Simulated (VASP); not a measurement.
LaC: single point with PBE

The system is LaC.

```xyz
2
Lattice="0.0000 2.7166 2.7166 2.7166 0.0000 2.7166 2.7166 2.7166 0.0000" Properties=species:S:1:pos:R:3 pbc="T T T"
La    2.7166    2.7166    2.7166
C     0.2000    0.0000    0.0000
```

This cell differs from its parent crystal: atom 2 (C) moved 0.2 Å along x.

```
Program             : VASP 6.6.1
Task                : single point
Functional          : PBE
Potentials or basis : VASP PAW PBE potentials, release 64 (La, C)
Cutoff              : 600 eV
k mesh              : 12 × 12 × 12
Occupations         : gaussian, width 0.05 eV
Spin                : no spin polarisation
```

* Pressure: -0.3 GPa
* Largest force: 0.084 eV/Å
* Band gap on the k mesh: zero (an odd number of electrons rules out a gap without spin polarisation)

Forces in eV/Å, atoms in the order of the input:
```
La  -0.084  0.000  0.000
C    0.084  0.000  0.000
```

Stress tensor (GPa, compression positive):
```
-1.88  0.00  0.00
 0.00  0.51  0.00
 0.00  0.00  0.51
```

Levels at points of the mesh, in eV from the Fermi level:
| k point | band 4 | band 5 | band 6 | band 7 | band 8 | band 9 | band 10 | band 11 | band 12 | band 13 |
| --- | --- | --- | --- | --- | --- | --- | --- | --- | --- | --- |
| (0.00, 0.00, 0.00) | -14.34 | -8.63 | 0.34 | 0.34 | 0.34 | 2.75 | 2.83 | 2.83 | 3.12 | 4.14 |
| (0.50, 0.00, 0.00) | -14.46 | -6.67 | -2.58 | -1.30 | -1.29 | 3.26 | 3.55 | 3.55 | 3.97 | 4.01 |
| (0.50, 0.50, 0.00) | -14.80 | -8.55 | -0.47 | 0.62 | 0.66 | 1.27 | 3.67 | 3.76 | 3.85 | 3.88 |
| (0.00, 0.50, 0.50) | -14.81 | -8.53 | 0.11 | 0.70 | 0.72 | 0.72 | 3.67 | 3.70 | 3.87 | 3.87 |

Run time: 120 s on 1 thread of Intel(R) Xeon(R) Processor (Emerald Rapids), with other jobs on the host, peak memory 0.29 GiB.

Caveat: the cell differs from its parent crystal (atom 2 (C) moved 0.2 Å along x); spin-orbit coupling is left out, which moves the levels of the heavy elements; an odd number of electrons without spin polarisation forces a metal; a magnetic or distorted state may lie lower.
